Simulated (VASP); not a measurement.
Sc2ICl: single point with PBE

The system is Sc2ICl.

```
Sc I Cl
1.0
     4.03726    0.00000    0.00000
     0.00000    4.03726    0.00000
     0.00000    0.00000    5.69203
Sc I Cl
2 1 1
Direct
  0.00000 0.00000 0.00000
  0.50000 0.50000 0.50000
  0.50000 0.50000 0.00000
  0.00000 0.00000 0.50000
```

| Item | Value |
| --- | --- |
| Program | VASP 6.6.1 |
| Task | single point |
| Functional | PBE |
| Potentials or basis | VASP PAW PBE potentials, release 64 (Sc_sv, I, Cl) |
| Cutoff | 520 eV |
| k mesh | 12 × 12 × 8 |
| Occupations | gaussian, width 0.1 eV |
| Spin | no spin polarisation |

```
Pressure               : 0.1 GPa
Band gap on the k mesh : zero (bands 18 and 19 overlap by 1.33 eV)
```

Levels at points of the mesh, in eV from the Fermi level:
| k point | band 14 | band 15 | band 16 | band 17 | band 18 | band 19 | band 20 | band 21 | band 22 | band 23 |
| --- | --- | --- | --- | --- | --- | --- | --- | --- | --- | --- |
| (0.00, 0.00, 0.00) | -5.31 | -4.92 | -4.92 | -2.16 | -0.75 | -0.54 | -0.54 | -0.46 | -0.22 | -0.17 |
| (0.50, 0.00, 0.00) | -6.70 | -6.28 | -5.82 | -0.17 | 0.41 | 0.55 | 0.58 | 0.67 | 0.79 | 0.81 |
| (0.50, 0.50, 0.00) | -6.18 | -6.18 | -5.65 | -2.08 | -2.08 | 0.28 | 0.33 | 0.93 | 1.31 | 1.45 |
| (0.00, 0.00, 0.50) | -6.42 | -5.20 | -5.20 | -1.76 | -1.08 | -0.06 | -0.01 | 0.46 | 0.76 | 0.76 |
| (0.50, 0.00, 0.50) | -6.50 | -6.22 | -5.89 | 0.17 | 0.79 | 0.79 | 0.95 | 0.95 | 0.99 | 1.09 |
| (0.50, 0.50, 0.50) | -6.94 | -6.94 | -6.54 | -0.27 | -0.27 | 0.31 | 0.31 | 0.55 | 1.05 | 1.17 |

Wall time 5.5 min on 1 thread of Intel Xeon 8481C (shared host), peak memory 0.43 GiB.

Caveat: spin-orbit coupling is left out, which moves the levels of the heavy elements.
